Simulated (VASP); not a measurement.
Set up this calculation in VASP 6.6.1, as the native input.

```
Task                   : single point
Functional             : PBE
Potentials or basis    : VASP PAW PBE potentials, release 64 (Sr_sv, Hf_pv, O)
Cutoff                 : 520 eV
k mesh                 : 4 × 4 × 4
Occupations            : gaussian, width 0.1 eV
Spin                   : no spin polarisation
Dipole correction      : no
Further INCAR settings : ALGO = Normal; EDIFF = 1e-07; NBANDS = 40
```

The structure of SrHf2O5 lies in POSCAR:

```
SrHf2O5
1.0
    0.0003249541     -0.0061392680      4.0848650313
   -4.1249175400      0.0006345898     -0.0002772448
    2.0637621296     -6.6681045867      0.0103449111
Sr Hf O
1 2 5
Direct
   -0.0000412141      1.0380806011      0.9999839833
    0.4987975140      0.6532758180      0.3095134455
    0.5012041377      0.3438499562      0.6905070147
   -0.0007127953      0.6570993837      0.2602304629
    0.4998165700      0.1819107279      0.3631128416
    0.5002115190      0.8188795390      0.6368746001
    0.0007273765      0.3971283605      0.7397991436
    0.4999968922      0.4097756136      0.9999785083
```

The input as run:

INCAR

```
ALGO     = Normal         # electronic algorithm
EDIFF    = 1E-7           # SCF threshold, eV
ENCUT    = 520            # plane-wave cutoff, eV
GGA      = PE             # functional
ISIF     = 2              # what is computed and relaxed
ISMEAR   = 0              # smearing method
LASPH    = True           # aspherical terms in the spheres
LCHARG   = False          # write CHGCAR
LREAL    = False          # projectors in reciprocal space
LWAVE    = False          # write WAVECAR
NBANDS   = 40             # bands
NELM     = 80             # most SCF steps
PREC     = Accurate       # precision mode
SIGMA    = 0.1            # smearing width, eV
```

KPOINTS

```
k-points
0
Gamma
  4 4 4
```

Potentials or basis: VASP PAW PBE potentials, release 64 (Sr_sv, Hf_pv, O).

The run is started by

```console
$ cat potpaw_PBE.64/Sr_sv/POTCAR potpaw_PBE.64/Hf_pv/POTCAR potpaw_PBE.64/O/POTCAR > POTCAR
$ mpirun -np 1 vasp_std > vasp.out
```

Results of the run:

```json
{"Pressure": "-1.7 GPa", "Largest force": "0.082 eV/Å", "Band gap on the k mesh": "3.67 eV, indirect (least direct gap 4.09 eV)"}
```

Caveat: spin-orbit coupling is left out, which moves the levels of the heavy elements.

Run time: 99 s on 1 thread of Intel(R) Xeon(R) 6975P-C (Granite Rapids), with other jobs on the host, peak memory 0.3 GiB.
